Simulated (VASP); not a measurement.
Here is a VASP 6.6.1 calculation.

The input INCAR:

```
SYSTEM = LiZn
PREC     = Accurate       ! precision mode
ENCUT    = 520            ! plane-wave cutoff, eV
EDIFF    = 1E-8           ! SCF threshold, eV
ISMEAR   = -1             ! smearing method
SIGMA    = 0.08           ! smearing width, eV
LREAL    = .False.        ! projectors in reciprocal space
LASPH    = .True.         ! aspherical terms in the spheres
NELM     = 60             ! most SCF steps
ALGO     = Normal         ! electronic algorithm
ISIF     = 2              ! what is computed and relaxed
LWAVE    = .False.        ! write WAVECAR
LCHARG   = .False.        ! write CHGCAR
GGA      = CA             ! functional
LEFG     = .True.       
NBANDS   = 23             ! bands
```

The input KPOINTS:

```
Automatic mesh
0
Gamma
  9 9 9
  0 0 0
```

File POSCAR:

```
LiZn
1.0
    0.0000000000      3.1110000000      3.0798900000
    3.1110000000      0.0000000000      3.0798900000
    3.1110000000      3.1110000000      0.0000000000
Li Zn
2 2
Direct
    0.5000000000      0.5000000000      0.5000000000
    0.7500000000      0.7500000000      0.7500000000
    0.0000000000      0.0000000000      0.0000000000
    0.2500000000      0.2500000000      0.2500000000
```

Potentials or basis: VASP PAW LDA potentials, release 64 (Li_sv, Zn).

Command:

```console
$ cat potpaw_LDA.64/Li_sv/POTCAR potpaw_LDA.64/Zn/POTCAR > POTCAR
$ mpirun -np 1 vasp_std > vasp.out
```

Task: Estimate the band gap on the k mesh.

Result: Zero (bands 15 and 16 overlap by 4.52 eV).

Caveat: the cell differs from its parent crystal (zz strain of -1 %); without QUAD_EFG the Cq values of the log hold for a quadrupole moment of 1 mb, not for the nuclei.

Run time: the VASP run behind this (4 atoms in its input) needed 2.5 min of wall time on one MPI rank of Intel Xeon 8481C. The host was shared, so the time is rough.
